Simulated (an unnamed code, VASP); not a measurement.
**Au: VASP beside the unnamed code**

```
Au
1.0
     2.93816    0.00000    0.00000
    -1.46908    2.54452    0.00000
     0.00000    0.00000    4.94422
Au
2
Direct
  0.33333 0.66667 0.75000
  0.66667 0.33333 0.25000
```

Change from the starting cell: volume scaled by 1.04, ions relaxed.

Alike in both runs: functional PBE; k mesh 18 × 18 × 10; occupations fermi-dirac, width 0.05 eV; no spin polarisation.

The unnamed code relaxed the structure, and its values are those at the end. VASP's run is a single point on that final structure, the one shown.

```csv
,VASP,unnamed code
version,VASP 6.6.1,unnamed code
potentials or method,"VASP PAW PBE potentials, release 64 (Au)","plane-wave PAW, scalar-relativistic"
plane-wave cutoff (eV),500,420
valence electrons in the cell,22,38
```

|  | VASP | unnamed code | unnamed code less VASP |
| --- | --- | --- | --- |
| pressure (GPa) | -3.4 | -3.2 | +0.19 |

The functional is the same, so the differences come from potentials, cutoffs and numerics. VASP's potentials hold 22 valence electrons a cell and the unnamed code's 38, so a difference there can come from the potentials and not from the codes. The unnamed code's warnings: stress scf threshold loose.

Neither program's run includes spin-orbit coupling.

Run times:

|  | VASP | unnamed code |
| --- | --- | --- |
| wall time | not given | 19 s |
| run on | 1 core | 1 thread |
| processor | Intel Xeon 8259CL | Intel Xeon at 2.5 GHz (Skylake/Cascade Lake) |
| launch command | `mpirun -np 1 vasp_std > vasp.out` | `dft run input.yaml --threads 1 --pin off --max-ram 3072MiB --backend cpu --events-out ev --progress --plain --runs-dir out` |

Each time is that of a single run on a shared host, so it is rough. The unnamed code's time covers its whole relaxation. The unnamed code was a development build.
